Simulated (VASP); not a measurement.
Runs of VASP 6.6.1 on Pb. The structure is that of space group Fm-3m (No. 225), or close to it. The cells are those of the table. 

| task | cell | cutoff (eV) | gap on the mesh (eV) | pressure (GPa) |
| --- | --- | --- | --- | --- |
| single point | a = 3.604 Å, angles 60.0°, 1 atom | 500 | none | (a) |
| single point | a = 3.509 Å, angles 60.0°, 1 atom | 500 | none | 1.8 |
| single point | a = 3.581 Å, angles 60.0°, 1 atom | 500 | none | -0.8 |
| electric field gradients | a = 3.500 Å, angles 60.0°, 1 atom | 400 | none | 2.2 |

Alike in all rows: level PBE; potentials or basis VASP PAW PBE potentials, release 64 (Pb_d); no spin polarisation; k mesh 16 × 16 × 16; smearing gaussian 0.05 eV.

Problem. Fill in the values left out.

Solution. (a) -1.4.

Caveats: spin-orbit coupling is left out, which moves the levels of the heavy elements.

A k mesh can miss the band edges, and the runs leave out spin-orbit coupling on Pb.

A gap of «none» marks levels without a gap at the run's occupations.

Run times: 4 timed runs behind this needed 33 to 67 s of wall time each, on one MPI rank of Intel Xeon 8481C. Launch command: `mpirun -np 1 vasp_std > vasp.out`. The hosts were shared, so the times are rough.
